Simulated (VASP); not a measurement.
TiC: single point with LDA

Crystal: TiC.

```
Ti C
1.0
     0.00000    2.15930    2.15930
     2.15930    0.00000    2.15930
     2.15930    2.15930    0.00000
Ti C
1 1
Cartesian
  0.0000 0.0000 0.0000
  2.1593 2.1593 2.1593
```

* Program: VASP 6.6.1
* Task: single point
* Functional: LDA
* Potentials or basis: VASP PAW LDA potentials, release 64 (Ti_sv, C)
* Cutoff: 600 eV
* k mesh: 13 × 13 × 13
* Occupations: fermi-dirac, width 0.25 eV
* Spin: no spin polarisation
* Dipole correction: no
* Further INCAR settings: ALGO = Normal; EDIFF = 1e-06; NBANDS = 15

| Item | Value |
| --- | --- |
| Pressure | -9.7 GPa |
| Band gap on the k mesh | zero (bands 8 and 9 overlap by 1.04 eV) |

Levels at points of the mesh, in eV from the Fermi level:
```csv
k point,band 4,band 5,band 6,band 7,band 8,band 9,band 10,band 11,band 12,band 13
"(0.00, 0.00, 0.00)",-32.22,-12.23,0.66,0.66,0.66,1.72,1.72,1.72,1.76,1.76
```

It took 20 s on 1 thread of Intel Xeon 8481C (shared host), peak memory 0.15 GiB.

Caveat: the cell stands under tension; so wide a smearing shifts energies and pressures.
